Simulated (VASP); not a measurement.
Wanted: the native input for a VASP 6.6.1 run.

```yaml
Task: electric field gradients
Functional: LDA
Potentials_or_basis: VASP PAW LDA potentials, release 64 (Li_sv)
Cutoff: 650 eV
k_mesh: 13 × 13 × 13
Occupations: fermi-dirac, width 0.05 eV
Spin: no spin polarisation
Dipole_correction: no
Further_INCAR_settings: ALGO = Normal; EDIFF = 1e-08; NBANDS = 8
```

The structure of Li lies in POSCAR:

```
Li
1.0
   -1.7500000000      1.7500000000      1.7850000000
    1.7500000000     -1.7500000000      1.7850000000
    1.7500000000      1.7500000000     -1.7850000000
Li
1
Direct
    0.0000000000      0.0000000000      0.0000000000
```

This cell differs from its parent crystal: zz strain of +2 %.

These files were run (other wordings do the same):

INCAR

```
  ALGO = Normal
  EDIFF = 1E-8
  ENCUT = 650
  GGA = CA
  GGA_COMPAT = False
  ISIF = 2
  ISMEAR = -1
  LASPH = True
  LCHARG = False
  LEFG = True
  LREAL = False
  LWAVE = False
  NBANDS = 8
  NELM = 120
  PREC = Accurate
  SIGMA = 0.05
```

KPOINTS

```
k-points
0
Gamma
  13 13 13
```

Potentials or basis: VASP PAW LDA potentials, release 64 (Li_sv).

The run is started by

```console
$ cat potpaw_LDA.64/Li_sv/POTCAR > POTCAR
$ mpirun -np 1 vasp_std > vasp.out
```

It gave:

| Quantity | Value |
| --- | --- |
| Pressure | -1.9 GPa |
| Band gap on the k mesh | zero (an odd number of electrons rules out a gap without spin polarisation) |
| Largest electric field gradient by atom | under 0.05 V/Å² on every atom |

Caveat: the cell differs from its parent crystal (zz strain of +2 %).

Wall time 27 s on 1 thread of Intel Xeon 8481C, with other jobs on the host, peak memory 0.15 GiB.
